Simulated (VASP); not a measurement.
Here is a VASP 6.6.1 calculation.

File INCAR:

```
SYSTEM = Cs
PREC = Accurate ; ENCUT = 500
EDIFF = 1E-6 ; ISMEAR = 0
SIGMA = 0.1 ; LREAL = .FALSE.
LASPH = .TRUE. ; NELM = 120
ALGO = Normal ; ISIF = 2
LWAVE = .FALSE. ; LCHARG = .FALSE.
GGA = PS ; NBANDS = 10
GGA_COMPAT = .FALSE.
```

KPOINTS

```
regular mesh
0
G
  4 4 4
  0 0 0
```

The input POSCAR:

```
Cs
1.0
   -3.0335000000      3.0335000000      3.0335000000
    3.0335000000     -3.0335000000      3.0335000000
    3.0335000000      3.0335000000     -3.0335000000
Cs
1
Direct
    0.0000000000      0.0000000000      0.0000000000
```

Potentials or basis: VASP PAW PBE potentials, release 64 (Cs_sv).

The run is started by

```console
$ cat potpaw_PBE.64/Cs_sv/POTCAR > POTCAR
$ mpirun -np 1 vasp_std > vasp.out
```

(1) What does it give for the pressure?

(2) What does it give for the band gap on the k mesh?

Results:

(1) 0.0 GPa.

(2) zero (an odd number of electrons rules out a gap without spin polarisation).

Caveat: the k points lie up to 0.37 Å⁻¹ apart, too coarse for converged energies and pressures of a metal; the PAW data sets were made with another functional, which shifts forces and pressure a little; spin-orbit coupling is left out, which moves the levels of the heavy elements.

Cost: the PBEsol single point behind this needed 10 s of wall time on one MPI rank of Intel Xeon 8481C. The host was shared, so the time is rough.
